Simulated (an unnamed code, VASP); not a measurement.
Two plane-wave programs on BSe

```
B Se
1.0
     0.00000    2.47433    2.47433
     2.47433    0.00000    2.47433
     2.47433    2.47433    0.00000
B Se
1 1
Direct
  0.00000 0.00000 0.00000
  0.75000 0.75000 0.75000
```

Change from the starting cell: species swapped into the ZnS type (F-43m, No. 216).

Alike in both runs: functional PBE; k mesh 6 × 6 × 6; occupations gaussian, width 0.1 eV; no spin polarisation.

The unnamed code relaxed the structure, and its values are those at the end. VASP's run is a single point on that final structure, the one shown.

|  | VASP | unnamed code |
| --- | --- | --- |
| version | VASP 6.6.1 | unnamed code |
| potentials or method | VASP PAW PBE potentials, release 64 (B, Se) | scalar-relativistic, plane waves, PAW |
| plane-wave cutoff (eV) | 500 | 420 |
| valence electrons in the cell | 9 | 19 |

|  | VASP | unnamed code | unnamed code less VASP |
| --- | --- | --- | --- |
| gap on the k mesh at the Fermi level (eV) | none | none | - |
| pressure (GPa) | -0.1 | -0.2 | -0.14 |

A gap of «none» marks a metal or a gap that the smearing closes. With one functional, cell and mesh, what is left measures potentials, basis and numerics. VASP's potentials hold 9 valence electrons a cell and the unnamed code's 19, so a difference there can come from the potentials and not from the codes.

The k mesh is coarse, so the values compare programs but aren't converged.

Run times:

- unnamed code: 4.7 s of wall time on 1 thread of an Arm Neoverse V2, started by `dft run input.yaml --threads 1 --pin off --max-ram 2560MiB --backend cpu --events-out ev --progress --plain --runs-dir out`.

Each run was timed once on a shared host, so it is rough. The unnamed code's time covers its whole relaxation, of 5 steps. The unnamed code was a development build.
